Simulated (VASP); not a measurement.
# N (P6_3/mmc) in VASP: notebook

The runs below take N through single point, with LDA.

All numbers are computed with VASP 6.6.1; they aren't measurements. Logs are shortened: lines on timing, memory, paths and dates and some standing lists are left out, and cuts for length are marked.

### Step 1. The cell of the first run

It takes space group P6_3/mmc (No. 194, hexagonal). Conventional cell: a = 3.339 Å, b = 3.339 Å, c = 5.419 Å, α = 90.00°, β = 90.00°, γ = 120.00°. Within 4.4 Å of N (site symmetry -6m2) lie 12 N at 3.33 to 3.34 Å.

### Step 2. Single point, LDA (strain -0.080 along x and y, -0.080 along z)

INCAR reads:

```
ALGO     = Normal         # electronic algorithm
EDIFF    = 1E-6           # SCF threshold, eV
ENCUT    = 520            # plane-wave cutoff, eV
GGA      = CA             # functional
ISIF     = 2              # what is computed and relaxed
ISMEAR   = 0              # smearing method
LASPH    = T              # aspherical terms in the spheres
LCHARG   = T              # write CHGCAR
LELF     = T              # ELF
LREAL    = F              # projectors in reciprocal space
LVHAR    = T            
LWAVE    = F              # write WAVECAR
NBANDS   = 12             # bands
NELM     = 100            # most SCF steps
PREC     = Accurate       # precision mode
SIGMA    = 0.15           # smearing width, eV
```

KPOINTS reads:

```
k-points
0
Gamma
  15 15 8
```

POSCAR reads:

```
N
1.0
    3.3386815177      0.0000000000      0.0000000000
   -1.6693407588      2.8913830094      0.0000000000
    0.0000000000      0.0000000000      5.4188000000
N
2
Direct
    0.3333333333      0.6666666667      0.2500000000
    0.6666666667      0.3333333333      0.7500000000
```

Potentials or basis: VASP PAW LDA potentials, release 64 (N).

Run with:

```bash
cat potpaw_LDA.64/N/POTCAR > POTCAR
mpirun -np 1 vasp_std > vasp.out
```

OUTCAR:

```text
EDIFF = 1E-6
   ENCUT = 520
   GGA = CA
   ISIF = 2
   ISMEAR = 0
   LASPH = T
   LREAL = F
   NELM = 100
   PREC = Accurate

 ion  position               nearest neighbor table
   1  0.333  0.667  0.250-
   2  0.667  0.333  0.750-

  LATTYP: Found a hexagonal cell.
 ALAT       =     3.3386815177
 C/A-ratio  =     1.6230359114

  Lattice vectors:

 A1 = (   3.3386815177,   0.0000000000,   0.0000000000)
 A2 = (  -1.6693407588,   2.8913830094,   0.0000000000)
 A3 = (   0.0000000000,   0.0000000000,   5.4188000000)

Analysis of symmetry for initial positions (statically):
=====================================================================
 Subroutine PRICEL returns:
 Original cell was already a primitive cell.

 Routine SETGRP: Setting up the symmetry group for a
 hexagonal supercell.

 Subroutine GETGRP returns: Found 24 space group operations
 (whereof 12 operations were pure point group operations)
 out of a pool of 24 trial point group operations.

The static configuration has the point symmetry D_3d.
 The point group associated with its full space group is D_6h.

Analysis of symmetry for dynamics (positions and initial velocities):
=====================================================================
 Subroutine PRICEL returns:
 Original cell was already a primitive cell.

 Routine SETGRP: Setting up the symmetry group for a
 hexagonal supercell.

 Subroutine GETGRP returns: Found 24 space group operations
 (whereof 12 operations were pure point group operations)
 out of a pool of 24 trial point group operations.

The dynamic configuration has the point symmetry D_3d.
 The point group associated with its full space group is D_6h.

 Subroutine INISYM returns: Found 24 space group operations
 (whereof 12 operations are pure point group operations),
 and found     1 'primitive' translations

----------------------------------------------------------------------------------------

                                     Primitive cell

  volume of cell :      52.3099

  direct lattice vectors                    reciprocal lattice vectors
     3.338681518  0.000000000  0.000000000     0.299519434  0.172927626  0.000000000
    -1.669340759  2.891383009  0.000000000     0.000000000  0.345855252  0.000000000
     0.000000000  0.000000000  5.418800000     0.000000000  0.000000000  0.184542703

  length of vectors
     3.338681518  3.338681518  5.418800000     0.345855252  0.345855252  0.184542703

  position of ions in fractional coordinates (direct lattice)
     0.333333333  0.666666667  0.250000000
     0.666666667  0.333333333  0.750000000

  ion indices of the primitive-cell ions
   primitive index   ion index
                 1           1
                 2           2

----------------------------------------------------------------------------------------

 KPOINTS: k-points

Automatic generation of k-mesh.
 Grid dimensions read from file:
 generate k-points for:   15   15    8

 Generating k-lattice:

  Cartesian coordinates                     Fractional coordinates (reciprocal lattice)
     0.019967962  0.011528508  0.000000000     0.066666667  0.000000000  0.000000000
     0.000000000  0.023057017  0.000000000     0.000000000  0.066666667  0.000000000
     0.000000000  0.000000000  0.023067838     0.000000000  0.000000000  0.125000000

  Length of vectors
     0.023057017  0.023057017  0.023067838

  Shift w.r.t. Gamma in fractional coordinates (k-lattice)
     0.000000000  0.000000000  0.000000000

 Subroutine IBZKPT returns following result:
 ===========================================

 Found    135 irreducible k-points:

 Following reciprocal coordinates:
            Coordinates               Weight
  0.000000  0.000000  0.000000      1.000000
  0.066667  0.000000  0.000000      6.000000
  0.133333  0.000000  0.000000      6.000000
  0.200000  0.000000  0.000000      6.000000
  0.266667  0.000000  0.000000      6.000000
  0.333333  0.000000  0.000000      6.000000
[... 16 lines left out ...]
  0.333333  0.200000  0.000000     12.000000
  0.400000  0.200000  0.000000      6.000000
 [... further k-points ...]
   k-points           NKPTS =    135   k-points in BZ     NKDIM =    135   number of bands    NBANDS=     12
   number of dos      NEDOS =    301   number of ions     NIONS =      2
   total plane-waves  NPLWV =  31360
   dimension x,y,z NGX =    28 NGY =   28 NGZ =   40
   dimension x,y,z NGXF=    56 NGYF=   56 NGZF=   80
   ions per type =               2
   NGX,Y,Z   is equivalent  to a cutoff of  13.94, 13.94, 12.27 a.u.
   NGXF,Y,Z  is equivalent  to a cutoff of  27.88, 27.88, 24.54 a.u.
 SYSTEM =  unknown system
   PREC   = accura    normal or accurate (medium, high low for compatibility)
   ISTART =      0    job   : 0-new  1-cont  2-samecut
   ICHARG =      2    charge: 1-file 2-atom 10-const
   ISPIN  =      1    spin polarized calculation?
   LNONCOLLINEAR =      F non collinear calculations
   LSORBIT =      F    spin-orbit coupling
   LASPH  =      T    aspherical Exc in radial PAW
   ENCUT  =  520.0 eV  38.22 Ry    6.18 a.u.   6.21  6.21 10.08*2*pi/ulx,y,z
   NELM   =    100;   NELMIN=  2; NELMDL= -5     # of ELM steps
   EDIFF  = 0.1E-05   stopping-criterion for ELM
   LREAL  =      F    real-space projection
   EDIFFG = 0.1E-04   stopping-criterion for IOM
   NSW    =      0    number of steps for IOM
   IBRION =     -1    ionic relax: 0-MD 1-quasi-New 2-CG
   NFREE  =      0    steps in history (QN), initial steepest desc. (CG)
   ISIF   =      2    stress and relaxation
   ISYM   =      2    0-nonsym 1-usesym 2-fastsym
   POTIM  = 0.5000    time-step for ionic-motion
   TEBEG  =    0.0;   TEEND  =   0.0 temperature during run
   PSTRESS=    0.0 pullay stress
   NELECT =      10.0000    total number of electrons
   NUPDOWN=      -1.0000    fix difference up-down
   EMIN   =  10.00;   EMAX   =-10.00  energy-range for DOS
   EFERMI =   0.00;   METHOD = LEGACY
   ISMEAR =     0;   SIGMA  =   0.15  broadening in eV -4-tet -1-fermi 0-gaus
   EFERMI_NEDOS =   21; number of points for ismear=-14 and -15
   IALGO  =     38    algorithm
   IMIX   =      4    mixing-type and parameters
     AMIX     =   0.40;   BMIX     =  1.00
     AMIX_MAG =   1.60;   BMIX_MAG =  1.00
  volume/ion in A,a.u.               =      26.15       176.50
  Fermi-wavevector in a.u.,A,eV,Ry     =   0.943076  1.782156 12.100930  0.889393
  Thomas-Fermi vector in A             =   2.070748
   LORBIT       =      0    0 simple, 1 ext, 2 COOP (PROOUT), +10 PAW based schemes
   GGA     = CA    functional components
   LHFCALC =     F    Hartree Fock is set to
   AEXX    =    0.0000 exact exchange contribution
   IVDW    =     0    specifies the selected vdW correction
   LEPSILON=     F    determine dielectric tensor
   LRPA    =     F    only Hartree local field effects (RPA)
 non-spin polarized calculation
 Gauss-broadening in eV      SIGMA  =   0.15
  energy-cutoff  :      520.00
  volume of cell :       52.31
 maximum number of plane-waves:      1430
 NGX is ok and might be reduce to    28

 number of electron      10.0000001 magnetization

 Free energy of the ion-electron system (eV)
  ---------------------------------------------------
  ext. energy  EPLUGINS =         0.00000000
  ---------------------------------------------------
  free energy    TOTEN  =        -3.20166785 eV

  energy without entropy =       -3.12998975  energy(sigma->0) =       -3.16582880

 E-fermi :  -4.3861     XC(G=0):  -7.4504

 val. band max:       -4.3865024824   @ k =   0.2000   0.2000   0.3750
 cond. band min:      -4.3784962476   @ k =   0.1333   0.0667   0.0000
 fundamental gap:      0.0080062348
 Fermi energy:        -4.3861010720

 k-point     1 :       0.0000    0.0000    0.0000
  band No.  band energies     occupation
      1     -16.4093      2.00000
      2     -15.7341      2.00000
      3      -5.8487      2.00000
      4      -3.9175      0.00001
      5      -3.9175      0.00001
      6      -3.7133      0.00000
      7      -3.7133      0.00000
      8      -3.6943      0.00000
      9       3.3290      0.00000
     10       7.2332      0.00000
     11       8.0547      0.00000
     12      14.4083      0.00000

 k-point     2 :       0.0667    0.0000    0.0000
  band No.  band energies     occupation
      1     -16.3864      2.00000
      2     -15.7229      2.00000
      3      -5.8163      2.00000
      4      -3.9945      0.00022
      5      -3.9398      0.00003
      6      -3.7963      0.00000
      7      -3.7190      0.00000
      8      -3.7027      0.00000
      9       3.4525      0.00000
     10       7.3448      0.00000
     11       8.0448      0.00000
     12      13.3636      0.00000

 k-point     3 :       0.1333    0.0000    0.0000
  band No.  band energies     occupation
      1     -16.3203      2.00000
      2     -15.6915      2.00000
      3      -5.7215      2.00000
      4      -4.2147      0.10603
      5      -4.0132      0.00044
      6      -3.9995      0.00027
      7      -3.7377      0.00000
      8      -3.7288      0.00000
      9       3.7976      0.00000
     10       7.6558      0.00000
     11       8.0182      0.00000
     12      12.1065      0.00000

 k-point     4 :       0.2000    0.0000    0.0000
  band No.  band energies     occupation
      1     -16.2181      2.00000
      2     -15.6467      2.00000
      3      -5.5721      2.00000
      4      -4.5410      1.85580
      5      -4.2979      0.40544
      6      -4.0813      0.00406
      7      -3.7754      0.00000
      8      -3.7700      0.00000
      9       4.3058      0.00000
     10       7.9826      0.00000
     11       8.0986      0.00000
     12      10.9523      0.00000

 k-point     5 :       0.2667    0.0000    0.0000
  band No.  band energies     occupation
      1     -16.0921      2.00000
      2     -15.5990      2.00000
      3      -5.3808      2.00000
      4      -4.9070      2.00000
      5      -4.5955      1.95170
      6      -4.1694      0.04100
      7      -3.8458      0.00000
      8      -3.8108      0.00000
      9       4.9141      0.00000
     10       7.9483      0.00000
     11       8.5680      0.00000
     12       9.9425      0.00000
[... 228 lines left out ...]
      1     -15.9272      2.00000
      2     -15.5516      2.00000
      3      -5.1162      2.00000
      4      -5.0991      2.00000
      5      -4.9412      2.00000
      6      -4.3326      0.61397
      7      -4.0666      0.00260
      8      -3.9607      0.00006
      9       5.7529      0.00000
     10       7.9740      0.00000
     11       9.0532      0.00000
     12       9.2061      0.00000

 k-point    22 :       0.2667    0.2000    0.0000
  band No.  band energies     occupation
      1     -15.8137      2.00000
      2     -15.5352      2.00000
      3      -5.2924      2.00000
      4      -5.0268      2.00000
      5      -4.9178      2.00000
      6      -4.4956      1.69820
      7      -4.1776      0.04935
      8      -4.0675      0.00267
      9       6.3741      0.00000
     10       8.0208      0.00000
     11       8.7002      0.00000
     12       9.1425      0.00000

 k-point    23 :       0.3333    0.2000    0.0000
  band No.  band energies     occupation
      1     -15.7208      2.00000
      2     -15.5383      2.00000
      3      -5.4276      2.00000
      4      -5.0446      2.00000
      5      -4.7380      1.99909
      6      -4.6436      1.98479
      7      -4.2493      0.19705
      8      -4.1839      0.05658
      9       6.9749      0.00000
     10       8.0796      0.00000
     11       8.2222      0.00000
     12       9.0843      0.00000

 k-point    24 :       0.4000    0.2000    0.0000
  band No.  band energies     occupation
      1     -15.6795      2.00000
      2     -15.5476      2.00000
      3      -5.4755      2.00000
      4      -5.0380      2.00000
      5      -4.7089      1.99766
      6      -4.6495      1.98699
      7      -4.2740      0.29058
      8      -4.2497      0.19830
      9       7.3629      0.00000
     10       7.8857      0.00000
     11       8.1083      0.00000
     12       9.0425      0.00000

 [... further k-points ...]

------------------------ aborting loop because EDIFF is reached ----------------------------------------

  FORCE on cell =-STRESS in cart. coord.  units (eV):
  Direction    XX          YY          ZZ          XY          YZ          ZX
  --------------------------------------------------------------------------------------
  -------------------------------------------------------------------------------------
  Total       -4.6425090     -4.6425090     -4.6409515     -0.0000000     -0.0000000      0.0000000
  in kB     -142.1934516   -142.1934516   -142.1457478     -0.0000000     -0.0000000      0.0000000
  external PRESSURE =    -142.1775503 kB  Pullay stress =       0.0000000 kB

 VOLUME and BASIS-vectors are now :
 -----------------------------------------------------------------------------
  energy-cutoff  :      520.00
  volume of cell :       52.31
      direct lattice vectors                 reciprocal lattice vectors
     3.338681518  0.000000000  0.000000000     0.299519434  0.172927626  0.000000000
    -1.669340759  2.891383009  0.000000000     0.000000000  0.345855252  0.000000000
     0.000000000  0.000000000  5.418800000     0.000000000  0.000000000  0.184542703

 POSITION                                       TOTAL-FORCE (eV/Angst)
 -----------------------------------------------------------------------------------
     -0.00000      1.92759      1.35470        -0.000000     -0.000000      0.000000
      1.66934      0.96379      4.06410         0.000000      0.000000      0.000000
 -----------------------------------------------------------------------------------
    total drift:                               -0.000000      0.000000      0.000000

  FREE ENERGIE OF THE ION-ELECTRON SYSTEM (eV)
  ---------------------------------------------------
  free  energy   TOTEN  =        -3.2016678513 eV

  energy  without entropy=       -3.1299897481  energy(sigma->0) =       -3.16582880
```

It took 29 s on 1 thread of Intel Xeon Platinum 8488C (Sapphire Rapids), shared host; peak memory 0.19 GiB.

What came out:

* Free energy: -3.2017 eV
* Pressure: -14.2 GPa
* Band gap on the k mesh: zero (bands 5 and 6 overlap by 1.13 eV)

Caveat: the cell differs from its parent crystal (strain -0.080 along x and y, -0.080 along z); the cell stands under tension; the nearest neighbours stand farther apart than a usual bond.

[end of part 1 of 2]
